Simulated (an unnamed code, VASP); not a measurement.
**Two plane-wave programs on Te5Mo**

INCAR

```
SYSTEM = Te5Mo
ALGO = All ; EDIFF = 1E-7
EDIFFG = -0.04 ; ENCUT = 500
GGA = PE ; GGA_COMPAT = .FALSE.
IBRION = 2 ; ISEARCH = 1
ISIF = 3 ; ISMEAR = 0
KPAR = 4 ; LASPH = .TRUE.
LCHARG = .FALSE. ; LREAL = .FALSE.
LWAVE = .FALSE. ; NELM = 300
NELMIN = 4 ; NSW = 90
PREC = Accurate ; SIGMA = 0.1
```

KPOINTS

```
k-points
0
G
  4 4 4
  0 0 0
```

The input POSCAR:

```
Te5Mo
1.0
    4.9703712800      0.0000000000      0.0000000000
    0.0000000000      4.9703712800      0.0000000000
    0.0000000000      0.0000000000      5.5970832300
Te Mo
5 1
Direct
    0.3382902400      0.0000000000      0.5000000000
    0.6617097600      0.0000000000      0.5000000000
    0.0000000000      0.3382902400      0.5000000000
    0.0000000000      0.6617097600      0.5000000000
    0.5000000000      0.5000000000      0.5000000000
    0.0000000000      0.0000000000      0.0000000000
```

Input for the unnamed code:

```yaml
crystal:
  lattice:
    - [4.97037128, 0.0, 0.0]
    - [0.0, 4.97037128, 0.0]
    - [0.0, 0.0, 5.59708323]
  atoms:
    - { symbol: Te, position: [0.33829024, 0.0, 0.5] }
    - { symbol: Te, position: [0.66170976, 0.0, 0.5] }
    - { symbol: Te, position: [0.0, 0.33829024, 0.5] }
    - { symbol: Te, position: [0.0, 0.66170976, 0.5] }
    - { symbol: Te, position: [0.5, 0.5, 0.5] }
    - { symbol: Mo, position: [0.0, 0.0, 0.0] }
basis:
  ecutwfc: 420
kpoints:
  mp_grid: { grid: [4, 4, 4] }
hamiltonian:
  xc: pbe
scf:
  occupations: { method: gaussian, width: 0.1 }
  lower_state_search: "off"
output:
  forces: true
  stress: true
  eigenvalues: true
relax:
  adjacent_minimum: "off"
  f_tol: 0.04
  max_steps: 70
  cell: { stress_tol: 0.4 }
```

Alike in both runs: task relaxation of cell and atoms; functional PBE; k mesh 4 × 4 × 4; occupations gaussian, width 0.1 eV; no spin polarisation.

|  | VASP | unnamed code |
| --- | --- | --- |
| version | VASP 6.6.1 | unnamed code |
| potentials or method | VASP PAW PBE potentials, release 64 (Te, Mo_sv) | scalar-relativistic, plane waves, PAW |
| plane-wave cutoff (eV) | 500 | 420 |
| valence electrons in the cell | 44 | 94 |

The unnamed code gave:

| Quantity | Value |
| --- | --- |
| gap on the k mesh at the Fermi level, each at its own relaxed structure (eV) | none |
| relaxed volume (Å³/atom) | 34.04 |
| relaxed length of the cell vector where the two differ most in proportion (Å) | 7.601 |

Problem. What did VASP give for the same quantities?

Solution. gap on the k mesh at the Fermi level, each at its own relaxed structure (eV): none; relaxed volume (Å³/atom): 33.22; relaxed length of the cell vector where the two differ most in proportion (Å): 7.487.

A gap of «none» marks a metal or a gap that the smearing closes. VASP's potentials hold 44 valence electrons a cell and the unnamed code's 94, so a difference there can come from the potentials and not from the codes.

Neither program's run includes spin-orbit coupling. Noted on VASP's run: the volume moved by over 15 %.

Run times:

|  | unnamed code | VASP |
| --- | --- | --- |
| wall time | 219 s | not given |
| run on | 1 thread | 4 cores (one MPI rank each) |
| processor | Arm Neoverse V2 | AMD EPYC 7R13 (Zen 3) |
| launch command | `dft run input.yaml --threads 1 --pin off --max-ram 2560MiB --backend cpu --events-out ev --progress --plain --runs-dir out` | `mpirun -np 4 vasp_std > vasp.out` |

Each time is that of a single run on a host shared with other jobs, which can slow it. The unnamed code's time covers its whole relaxation, of 22 steps. The unnamed code was a development build. These times show the scale of the cost.
